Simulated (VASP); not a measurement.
# Be3Cl (P6/mmm) in VASP: single point with PBE

Aim: the single point of Be3Cl with PBE.

Everything below comes from runs of VASP 6.6.1. Logs are shortened: lines on timing, memory, paths and dates and some standing lists are left out, and cuts for length are marked.

## Step 1: The cell of the first run

It takes space group P6/mmm (No. 191, hexagonal). The conventional cell has a = 3.091 Å, b = 3.091 Å, c = 7.937 Å, α = 90.00°, β = 90.00°, γ = 120.00°. Within 2.6 Å of Be (site symmetry 6mm) lie 1 Cl at 1.95 Å and 1 Be at 2.01 Å. Be (site symmetry 6/mmm) has 2 Be at 2.01 Å within 2.7 Å. Within 2.6 Å of Cl (site symmetry 6/mmm) lie 2 Be at 1.95 Å.

The cell was generated, and may not be a known phase.

## Step 2: Single point, PBE

INCAR

```
PREC     = Accurate       # precision mode
ENCUT    = 600            # plane-wave cutoff, eV
EDIFF    = 1E-6           # SCF threshold, eV
ISMEAR   = 0              # smearing method
SIGMA    = 0.2            # smearing width, eV
LREAL    = False          # projectors in reciprocal space
LASPH    = True           # aspherical terms in the spheres
NELM     = 120            # most SCF steps
ALGO     = Normal         # electronic algorithm
ISIF     = 2              # what is computed and relaxed
LWAVE    = False          # write WAVECAR
LCHARG   = False          # write CHGCAR
GGA      = PE             # functional
NBANDS   = 14             # bands
GGA_COMPAT= False
```

KPOINTS

```
regular mesh
0
Gamma
  7 7 3
```

POSCAR

```
Be3Cl
1.0
    3.0913964441     -0.0000000027      0.0000000000
   -1.5456982197      2.6772278551      0.0000000000
    0.0000000000      0.0000000000      7.9370127951
Be Cl
3 1
Direct
    0.0000000000      0.0000000000      0.2462931051
    0.0000000000      0.0000000000      0.7537068949
    0.0000000000      0.0000000000      0.5000000000
    0.0000000000      0.0000000000      0.0000000000
```

Potentials or basis: VASP PAW PBE potentials, release 64 (Be, Cl).

Run with:

```sh
$ cat potpaw_PBE.64/Be/POTCAR potpaw_PBE.64/Cl/POTCAR > POTCAR
$ mpirun -np 1 vasp_std > vasp.out
```

OUTCAR:

```text
PREC = Accurate
   ENCUT = 600
   EDIFF = 1E-6
   ISMEAR = 0
   LREAL = False
   LASPH = True
   NELM = 120
   ISIF = 2
   GGA = PE

 ion  position               nearest neighbor table
   1  0.000  0.000  0.246-   4 1.95   3 2.01
   2  0.000  0.000  0.754-   4 1.95   3 2.01
   3  0.000  0.000  0.500-   1 2.01   2 2.01
   4  0.000  0.000  0.000-   1 1.95   2 1.95

  LATTYP: Found a hexagonal cell.
 ALAT       =     3.0913964441
 C/A-ratio  =     2.5674522626

  Lattice vectors:

 A1 = (   3.0913964441,  -0.0000000027,   0.0000000000)
 A2 = (  -1.5456982197,   2.6772278551,   0.0000000000)
 A3 = (   0.0000000000,   0.0000000000,   7.9370127951)

Analysis of symmetry for initial positions (statically):
=====================================================================
 Subroutine PRICEL returns:
 Original cell was already a primitive cell.

 Routine SETGRP: Setting up the symmetry group for a
 hexagonal supercell.

 Subroutine GETGRP returns: Found 24 space group operations
 (whereof 24 operations were pure point group operations)
 out of a pool of 24 trial point group operations.

The static configuration has the point symmetry D_6h.

Analysis of symmetry for dynamics (positions and initial velocities):
=====================================================================
 Subroutine PRICEL returns:
 Original cell was already a primitive cell.

 Routine SETGRP: Setting up the symmetry group for a
 hexagonal supercell.

 Subroutine GETGRP returns: Found 24 space group operations
 (whereof 24 operations were pure point group operations)
 out of a pool of 24 trial point group operations.

The dynamic configuration has the point symmetry D_6h.

 Subroutine INISYM returns: Found 24 space group operations
 (whereof 24 operations are pure point group operations),
 and found     1 'primitive' translations

----------------------------------------------------------------------------------------

                                     Primitive cell

  volume of cell :      65.6897

  direct lattice vectors                    reciprocal lattice vectors
     3.091396444 -0.000000003  0.000000000     0.323478408  0.186760346  0.000000000
    -1.545698220  2.677227855  0.000000000     0.000000000  0.373520692  0.000000000
     0.000000000  0.000000000  7.937012795     0.000000000  0.000000000  0.125991985

  length of vectors
     3.091396444  3.091396444  7.937012795     0.373520692  0.373520692  0.125991985

  position of ions in fractional coordinates (direct lattice)
     0.000000000  0.000000000  0.246293105
     0.000000000  0.000000000  0.753706895
     0.000000000  0.000000000  0.500000000
     0.000000000  0.000000000  0.000000000

  ion indices of the primitive-cell ions
   primitive index   ion index
                 1           1
                 2           2
                 3           3
                 4           4

----------------------------------------------------------------------------------------

 KPOINTS: regular mesh

Automatic generation of k-mesh.
 Grid dimensions read from file:
 generate k-points for:    7    7    3

 Generating k-lattice:

  Cartesian coordinates                     Fractional coordinates (reciprocal lattice)
     0.046211201  0.026680049  0.000000000     0.142857143  0.000000000  0.000000000
     0.000000000  0.053360099  0.000000000     0.000000000  0.142857143  0.000000000
     0.000000000  0.000000000  0.041997328     0.000000000  0.000000000  0.333333333

  Length of vectors
     0.053360099  0.053360099  0.041997328

  Shift w.r.t. Gamma in fractional coordinates (k-lattice)
     0.000000000  0.000000000  0.000000000

 Subroutine IBZKPT returns following result:
 ===========================================

 Found     16 irreducible k-points:

 Following reciprocal coordinates:
            Coordinates               Weight
  0.000000  0.000000  0.000000      1.000000
  0.142857  0.000000  0.000000      6.000000
  0.285714  0.000000  0.000000      6.000000
  0.428571  0.000000  0.000000      6.000000
  0.142857  0.142857  0.000000      6.000000
  0.285714  0.142857  0.000000     12.000000
[... 8 lines left out ...]
  0.428571  0.142857  0.333333     12.000000
  0.285714  0.285714  0.333333     12.000000
   k-points           NKPTS =     16   k-points in BZ     NKDIM =     16   number of bands    NBANDS=     14
   number of dos      NEDOS =    301   number of ions     NIONS =      4
   total plane-waves  NPLWV =  50176
   dimension x,y,z NGX =    28 NGY =   28 NGZ =   64
   dimension x,y,z NGXF=    56 NGYF=   56 NGZF=  128
   ions per type =               3   1
   NGX,Y,Z   is equivalent  to a cutoff of  15.06, 15.06, 13.41 a.u.
   NGXF,Y,Z  is equivalent  to a cutoff of  30.12, 30.12, 26.81 a.u.
 SYSTEM =  unknown system
   PREC   = accura    normal or accurate (medium, high low for compatibility)
   ISTART =      0    job   : 0-new  1-cont  2-samecut
   ICHARG =      2    charge: 1-file 2-atom 10-const
   ISPIN  =      1    spin polarized calculation?
   LNONCOLLINEAR =      F non collinear calculations
   LSORBIT =      F    spin-orbit coupling
   LASPH  =      T    aspherical Exc in radial PAW
   ENCUT  =  600.0 eV  44.10 Ry    6.64 a.u.   6.17  6.17 15.85*2*pi/ulx,y,z
   NELM   =    120;   NELMIN=  2; NELMDL= -5     # of ELM steps
   EDIFF  = 0.1E-05   stopping-criterion for ELM
   LREAL  =      F    real-space projection
   EDIFFG = 0.1E-04   stopping-criterion for IOM
   NSW    =      0    number of steps for IOM
   IBRION =     -1    ionic relax: 0-MD 1-quasi-New 2-CG
   NFREE  =      0    steps in history (QN), initial steepest desc. (CG)
   ISIF   =      2    stress and relaxation
   ISYM   =      2    0-nonsym 1-usesym 2-fastsym
   POTIM  = 0.5000    time-step for ionic-motion
   TEBEG  =    0.0;   TEEND  =   0.0 temperature during run
   PSTRESS=    0.0 pullay stress
   NELECT =      13.0000    total number of electrons
   NUPDOWN=      -1.0000    fix difference up-down
   EMIN   =  10.00;   EMAX   =-10.00  energy-range for DOS
   EFERMI =   0.00;   METHOD = LEGACY
   ISMEAR =     0;   SIGMA  =   0.20  broadening in eV -4-tet -1-fermi 0-gaus
   EFERMI_NEDOS =   21; number of points for ismear=-14 and -15
   IALGO  =     38    algorithm
   IMIX   =      4    mixing-type and parameters
     AMIX     =   0.40;   BMIX     =  1.00
     AMIX_MAG =   1.60;   BMIX_MAG =  1.00
  volume/ion in A,a.u.               =      16.42       110.82
  Fermi-wavevector in a.u.,A,eV,Ry     =   0.954019  1.802834 12.383367  0.910152
  Thomas-Fermi vector in A             =   2.082727
   LORBIT       =      0    0 simple, 1 ext, 2 COOP (PROOUT), +10 PAW based schemes
   GGA     = PE    functional components
   LHFCALC =     F    Hartree Fock is set to
   AEXX    =    0.0000 exact exchange contribution
   IVDW    =     0    specifies the selected vdW correction
   LEPSILON=     F    determine dielectric tensor
   LRPA    =     F    only Hartree local field effects (RPA)
 non-spin polarized calculation
 Gauss-broadening in eV      SIGMA  =   0.20
  energy-cutoff  :      600.00
  volume of cell :       65.69
 maximum number of plane-waves:      2203
 NGX is ok and might be reduce to    28

 number of electron      13.0000000 magnetization

 Free energy of the ion-electron system (eV)
  ---------------------------------------------------
  ext. energy  EPLUGINS =         0.00000000
  ---------------------------------------------------
  free energy    TOTEN  =       -10.03544382 eV

  energy without entropy =      -10.00689703  energy(sigma->0) =      -10.02117042

 E-fermi :   3.5176     XC(G=0):  -8.7639

 val. band max:        3.4918954782   @ k =   0.2857   0.2857   0.0000
 cond. band min:       3.5228506807   @ k =   0.1429   0.0000   0.0000
 fundamental gap:      0.0309552026
 Fermi energy:         3.5176271772

 k-point     1 :       0.0000    0.0000    0.0000
  band No.  band energies     occupation
      1     -15.1482      2.00000
      2      -5.7031      2.00000
      3      -2.9631      2.00000
      4      -0.3771      2.00000
      5       0.3943      2.00000
      6       0.3943      2.00000
      7       3.1445      1.99166
      8       8.4879      0.00000
      9       9.1617      0.00000
     10      10.3873      0.00000
     11      10.3873      0.00000
     12      10.4427      0.00000
     13      10.4427      0.00000
     14      11.3332      0.00000

 k-point     2 :       0.1429    0.0000    0.0000
  band No.  band energies     occupation
      1     -14.9610      2.00000
      2      -5.4815      2.00000
      3      -2.6381      2.00000
      4      -0.6327      2.00000
      5      -0.1092      2.00000
      6       0.1802      2.00000
      7       3.5229      0.97054
      8       7.3248      0.00000
      9       8.6804      0.00000
     10       9.7665      0.00000
     11       9.8159      0.00000
     12       9.9427      0.00000
     13      10.9006      0.00000
     14      11.6177      0.00000

 k-point     3 :       0.2857    0.0000    0.0000
  band No.  band energies     occupation
      1     -14.4936      2.00000
      2      -4.9127      2.00000
      3      -2.7272      2.00000
      4      -1.3560      2.00000
      5      -0.2539      2.00000
      6       0.6405      2.00000
      7       4.4463      0.00000
      8       5.2407      0.00000
      9       5.7319      0.00000
     10       8.8683      0.00000
     11       9.0662      0.00000
     12       9.5800      0.00000
     13      10.1077      0.00000
     14      11.0178      0.00000

 k-point     4 :       0.4286    0.0000    0.0000
  band No.  band energies     occupation
      1     -14.0555      2.00000
      2      -4.3528      2.00000
      3      -3.9547      2.00000
      4      -0.5650      2.00000
      5       0.3152      2.00000
      6       1.7197      2.00000
      7       2.7507      2.00000
      8       3.3007      1.87488
      9       5.9699      0.00000
     10       7.8176      0.00000
     11       8.2819      0.00000
     12       8.5078      0.00000
     13       9.3321      0.00000
     14      10.4947      0.00000

 k-point     5 :       0.1429    0.1429    0.0000
  band No.  band energies     occupation
      1     -14.6315      2.00000
      2      -5.0838      2.00000
      3      -2.3192      2.00000
      4      -1.4902      2.00000
      5      -0.3661      2.00000
      6       0.4022      2.00000
      7       4.1663      0.00000
      8       6.0341      0.00000
      9       7.0472      0.00000
     10       8.1318      0.00000
     11       8.5077      0.00000
[... 140 lines left out ...]
 k-point    14 :       0.2857    0.1429    0.3333
  band No.  band energies     occupation
      1     -14.1638      2.00000
      2      -4.5050      2.00000
      3      -3.3509      2.00000
      4      -1.0845      2.00000
      5      -0.3771      2.00000
      6       1.3695      2.00000
      7       3.7471      0.10466
      8       5.1517      0.00000
      9       5.6331      0.00000
     10       6.3702      0.00000
     11       7.6033      0.00000
     12       8.3871      0.00000
     13       9.8464      0.00000
     14      11.3169      0.00000

 k-point    15 :       0.4286    0.1429    0.3333
  band No.  band energies     occupation
      1     -13.9287      2.00000
      2      -4.1956      2.00000
      3      -3.9166      2.00000
      4      -1.3701      2.00000
      5       1.4152      2.00000
      6       1.5505      2.00000
      7       2.7825      2.00000
      8       3.5665      0.72950
      9       5.7844      0.00000
     10       5.8915      0.00000
     11       7.1317      0.00000
     12       7.9308      0.00000
     13       9.4177      0.00000
     14      10.9413      0.00000

 k-point    16 :       0.2857    0.2857    0.3333
  band No.  band energies     occupation
      1     -13.8759      2.00000
      2      -4.1371      2.00000
      3      -3.4098      2.00000
      4      -2.3654      2.00000
      5       1.2139      2.00000
      6       2.7079      2.00000
      7       3.1918      1.97877
      8       3.7130      0.16716
      9       4.6226      0.00000
     10       5.7414      0.00000
     11       6.2977      0.00000
     12       7.9248      0.00000
     13       7.9981      0.00000
     14      12.3040      0.00000

------------------------ aborting loop because EDIFF is reached ----------------------------------------

  FORCE on cell =-STRESS in cart. coord.  units (eV):
  Direction    XX          YY          ZZ          XY          YZ          ZX
  --------------------------------------------------------------------------------------
  -------------------------------------------------------------------------------------
  Total       -0.0067095     -0.0067095      0.1756944     -0.0000000     -0.0000000      0.0000000
  in kB       -0.1636455     -0.1636455      4.2852030     -0.0000000     -0.0000000      0.0000000
  external PRESSURE =       1.3193040 kB  Pullay stress =       0.0000000 kB

 VOLUME and BASIS-vectors are now :
 -----------------------------------------------------------------------------
  energy-cutoff  :      600.00
  volume of cell :       65.69
      direct lattice vectors                 reciprocal lattice vectors
     3.091396444 -0.000000003  0.000000000     0.323478408  0.186760346  0.000000000
    -1.545698220  2.677227855  0.000000000     0.000000000  0.373520692  0.000000000
     0.000000000  0.000000000  7.937012795     0.000000000  0.000000000  0.125991985

 POSITION                                       TOTAL-FORCE (eV/Angst)
 -----------------------------------------------------------------------------------
      0.00000      0.00000      1.95483         0.000000     -0.000000     -0.005206
      0.00000      0.00000      5.98218        -0.000000      0.000000      0.005206
      0.00000      0.00000      3.96851         0.000000     -0.000000      0.000000
      0.00000      0.00000      0.00000         0.000000     -0.000000      0.000000
 -----------------------------------------------------------------------------------
    total drift:                                0.000000     -0.000000     -0.000000

  FREE ENERGIE OF THE ION-ELECTRON SYSTEM (eV)
  ---------------------------------------------------
  free  energy   TOTEN  =       -10.0354438194 eV

  energy  without entropy=      -10.0068970256  energy(sigma->0) =      -10.02117042
```

It took 15 s on 1 thread of Intel Xeon (Emerald Rapids), shared host; peak memory 0.21 GiB.

What came out:

- Free energy: -10.0354 eV
- Pressure: 0.1 GPa
- Largest force: 0.005 eV/Å
- Band gap on the k mesh: zero (an odd number of electrons rules out a gap without spin polarisation)

Forces on the atoms (eV/Å):
```
Be   0.000  0.000 -0.005
Be   0.000  0.000  0.005
Be   0.000  0.000  0.000
Cl   0.000  0.000  0.000
```

Stress tensor (GPa, compression positive):
```
-0.02  0.00  0.00
 0.00 -0.02  0.00
 0.00  0.00  0.43
```

The gap in the log of VASP goes by the Fermi energy; the results here count the filled bands.